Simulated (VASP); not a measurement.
Set up this calculation in VASP 6.6.1, as the native input.

| Item | Value |
| --- | --- |
| Task | single point |
| Functional | PBE |
| Potentials or basis | VASP PAW PBE potentials, release 64 (Mo_sv, P) |
| Cutoff | 520 eV |
| k mesh | 3 × 3 × 1 |
| Occupations | gaussian, width 0.15 eV |
| Spin | no spin polarisation |
| Dipole correction | no |
| Further INCAR settings | LREAL = Auto; ALGO = Normal; EDIFF = 1e-06; NBANDS = 128 |

The structure of Mo16P lies in POSCAR:

```
Mo16P
1.0
    6.3000000000      0.0000000000      0.0000000000
    0.0000000000      6.3000000000      0.0000000000
    0.0000000000      0.0000000000     15.7250000000
Mo P
16 1
Direct
    0.2500000000      0.2500000000      0.0635930048
    0.7500000000      0.2500000000      0.0635930048
    0.2500000000      0.7500000000      0.0635930048
    0.7500000000      0.7500000000      0.0635930048
    0.0012017460      0.0013668254      0.1501163116
    0.4987492063      0.0013411111      0.1501072178
    0.0012738095      0.4988180952      0.1501488712
    0.4986712698      0.4988382540      0.1501388871
    0.2499422222      0.2501990476      0.2586597138
    0.7499425397      0.2501682540      0.2589647695
    0.2499500000      0.7501984127      0.2589653418
    0.7499625397      0.7501293651      0.2548275994
   -0.0012209524     -0.0008006349      0.3473834022
    0.5010447619     -0.0008128571      0.3473739269
   -0.0011579365      0.5013874603      0.3474171065
    0.5009911111      0.5014087302      0.3474066773
    0.7499030159      0.7503339683      0.4181013672
```

The input as run:

INCAR

```
SYSTEM = Mo16P
PREC = Accurate
ENCUT = 520
EDIFF = 1E-6
ISMEAR = 0
SIGMA = 0.15
LREAL = Auto
LASPH = .True.
NELM = 60
ALGO = Normal
ISIF = 2
LWAVE = .False.
LCHARG = .True.
GGA = PE
LELF = .True.
LVHAR = .True.
NBANDS = 128
```

KPOINTS

```
regular mesh
0
Gamma
  3 3 1
  0 0 0
```

Potentials or basis: VASP PAW PBE potentials, release 64 (Mo_sv, P).

Launch:

```sh
$ cat potpaw_PBE.64/Mo_sv/POTCAR potpaw_PBE.64/P/POTCAR > POTCAR
$ mpirun -np 1 vasp_std > vasp.out
```

Results of the run:

```json
{
 "Largest force": "0.233 eV/Å",
 "Band gap on the k mesh": "zero (an odd number of electrons rules out a gap without spin polarisation)"
}
```

Caveat: there is no dipole correction, which matters where the two faces differ.

Wall time 11 min on 1 thread of Intel(R) Xeon(R) 6975P-C (Granite Rapids) (shared host), peak memory 0.69 GiB.
